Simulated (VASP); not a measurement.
A run of VASP 6.6.1:

INCAR

```
SYSTEM = Ba
PREC = Accurate
ENCUT = 520
EDIFF = 1E-6
ISMEAR = 0
SIGMA = 0.1
LREAL = .False.
LASPH = .True.
NELM = 80
ALGO = Fast
ISIF = 2
LWAVE = .False.
LCHARG = .False.
GGA = PS
NBANDS = 11
```

KPOINTS

```
Automatic mesh
0
Gamma
  12 12 12
  0 0 0
```

Contents of POSCAR:

```
Ba
1.0
    2.0451669931     -3.5483847615      0.0000000000
    2.0451669931      3.5483847615      0.0000000000
    0.0000000000      0.0000000000      3.7784250638
Ba
1
Direct
    0.0000000000      0.0000000000      0.0000000000
```

Potentials or basis: VASP PAW PBE potentials, release 64 (Ba_sv).

Run with:

```console
$ cat potpaw_PBE.64/Ba_sv/POTCAR > POTCAR
$ mpirun -np 1 vasp_std > vasp.out
```

Hardware: 1 thread of Intel Xeon 8259CL (shared host).

Question: How long does it take, and how much memory?

Answer: Run time: 3.4 min on 1 thread of Intel Xeon 8259CL (shared host), peak memory 0.3 GiB. Counts: scf iterations 12, k points 301.
